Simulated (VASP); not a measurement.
Wanted: the native input for a VASP 6.6.1 run.

- Task: single point
- Functional: PBE
- Dispersion: D3(BJ)
- Potentials or basis: VASP PAW PBE potentials, release 64 (In_d, P)
- Cutoff: 400 eV
- k mesh: 9 × 9 × 1
- Occupations: gaussian, width 0.05 eV
- Spin: no spin polarisation
- Dipole correction: yes
- Further INCAR settings: ALGO = Normal; EDIFF = 1e-06; NBANDS = 26; NELMDL = -8

The structure of InP lies in POSCAR:

```
InP
1.0
    4.2027850595      0.0000000000      0.0000000000
   -2.1013925297      3.6397186282      0.0000000000
    0.0000000000      0.0000000000     18.5084735937
In P
2 2
Direct
    0.3333333333      0.6666666667      0.2703754457
    1.0000000000      0.0000000000      0.5818131646
    0.6666666667      0.3333333333      0.2431318810
    0.6666666667      0.3333333333      0.5545696000
```

This cell differs from its parent crystal: layers slid over each other.

The input as run:

INCAR

```
PREC = Accurate
ENCUT = 400
EDIFF = 1E-6
ISMEAR = 0
SIGMA = 0.05
LREAL = F
LASPH = T
NELM = 120
ALGO = Normal
ISIF = 2
LWAVE = F
LCHARG = F
LDIPOL = T
IDIPOL = 3
DIPOL = 0.5 0.5 0.412
GGA = PE
IVDW = 12
NBANDS = 26
GGA_COMPAT = F
NELMDL = -8
```

KPOINTS

```
Automatic mesh
0
Gamma
  9 9 1
```

Potentials or basis: VASP PAW PBE potentials, release 64 (In_d, P).

The run is started by

```bash
$ cat potpaw_PBE.64/In_d/POTCAR potpaw_PBE.64/P/POTCAR > POTCAR
$ mpirun -np 1 vasp_std > vasp.out
```

It gave:

```json
{
 "Largest force": "0.036 eV/Å",
 "Band gap on the k mesh": "0.17 eV (least direct gap 0.33 eV)",
 "Dispersion energy per atom": "-0.147 eV"
}
```

Caveat: the cell differs from its parent crystal (layers slid over each other); semilocal functionals underestimate gaps, and a narrow one can read as zero; spin-orbit coupling is left out, which moves the levels of the heavy elements.

Run time: 3.4 min on 1 thread of Intel Xeon 8481C (shared host), peak memory 0.32 GiB.
